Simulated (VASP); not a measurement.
Crystal: Al3BN2.

```
Al B N
1.0
     5.22267    0.00000    0.00000
    -2.61134    4.52297    0.00000
     0.00000    0.00000    2.96949
Al B N
3 1 2
Direct
  0.50000 0.00000 0.50000
  0.50000 0.50000 0.50000
  0.00000 0.50000 0.50000
  0.00000 0.00000 0.00000
  0.33333 0.66667 0.00000
  0.66667 0.33333 0.00000
```

The cell was built from a structure type or drawn by symmetry, and may not be a known phase.

- Program: VASP 6.6.1
- Task: relaxation of cell and atoms
- Functional: PBE
- Potentials or basis: VASP PAW PBE potentials, release 64 (Al, B, N)
- Cutoff: 600 eV
- k mesh: 3 × 3 × 4
- Occupations: gaussian, width 0.15 eV
- Spin: no spin polarisation

At the start: pressure -10.4 GPa; volume 11.69 Å³/atom.

Q: Where does the relaxation end?

A: Over 5 steps the energy falls by 294.2 meV/atom and the volume is 10.58 Å³/atom (-9.5 %); space group P6/mmm (No. 191, to 0.1 Å) before and after.

The path:
```tsv
step	energy change (eV)	largest force (eV/Å)	pressure (GPa)	volume (Å³)
1	0.0000	0.0000	-10.40	70.15
2	-1.6512	0.0000	5.36	62.06
3	-1.7634	0.0000	0.80	63.28
4	-1.7634	0.0000	-0.33	63.62
5	-1.7650	0.0000	0.23	63.45
```

Final structure:
```
Al B N
1.0
     5.30677    0.00000    0.00000
    -2.65339    4.59580    0.00000
     0.00000    0.00000    2.60171
Al B N
3 1 2
Direct
  0.50000 0.00000 0.50000
  0.50000 0.50000 0.50000
  0.00000 0.50000 0.50000
  0.00000 0.00000 0.00000
  0.33333 0.66667 0.00000
  0.66667 0.33333 0.00000
```

Caveat: the k points lie up to 0.60 Å⁻¹ apart in the final cell.

The PBE cell relaxation behind this (6 atoms in its input) took 32 s on one MPI rank of AMD EPYC 9R45 (Zen 5). Launch command: `mpirun -np 1 vasp_std > vasp.out`. The host was shared with other jobs, which can slow a run.
